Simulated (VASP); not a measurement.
Input of a VASP 6.6.1 run:

INCAR

```
ALGO     = Normal         # electronic algorithm
EDIFF    = 1E-7           # SCF threshold, eV
ENCUT    = 520            # plane-wave cutoff, eV
GGA      = PE             # functional
ISIF     = 2              # what is computed and relaxed
ISMEAR   = -1             # smearing method
LASPH    = True           # aspherical terms in the spheres
LCHARG   = False          # write CHGCAR
LREAL    = False          # projectors in reciprocal space
LWAVE    = False          # write WAVECAR
NBANDS   = 31             # bands
NELM     = 100            # most SCF steps
PREC     = Accurate       # precision mode
SIGMA    = 0.05           # smearing width, eV
```

The input KPOINTS:

```
k-points
0
Gamma
  9 6 6
```

The input POSCAR:

```
HPbNO4
1.0
    4.2753100000     -0.0004000000      0.0063600000
   -2.0839900000      5.2077500000     -0.0490700000
   -2.1237700000     -1.8657400000      4.9149100000
H Pb N O
1 1 1 4
Direct
    0.9907300000      0.0333000000      0.9099400000
    0.5027400000      0.8198900000      0.1428700000
    0.0083800000      0.4740800000      0.5026500000
    0.9981600000      0.9274100000      0.0287700000
    0.1946700000      0.7343500000      0.6085200000
    0.8167300000      0.3588200000      0.2455600000
    0.0138100000      0.3312100000      0.6521700000
```

Potentials or basis: VASP PAW PBE potentials, release 64 (H, Pb_d, N, O).

Run with:

```console
$ cat potpaw_PBE.64/H/POTCAR potpaw_PBE.64/Pb_d/POTCAR potpaw_PBE.64/N/POTCAR potpaw_PBE.64/O/POTCAR > POTCAR
$ mpirun -np 1 vasp_std > vasp.out
```

(1) Predict the pressure.

(2) Predict the band gap on the k mesh.

(3) Estimate the largest force.

## Answers

(1) 0.6 GPa.

(2) 2.82 eV (least direct gap 3.10 eV).

(3) 0.387 eV/Å.

Caveat: spin-orbit coupling is left out, which moves the levels of the heavy elements.

Time and hardware: the PBE single point behind this (7 atoms in its input) took 7.8 min of wall time on one MPI rank of Intel Xeon Platinum 8259CL (Skylake/Cascade Lake). The host was shared, so the time is rough.
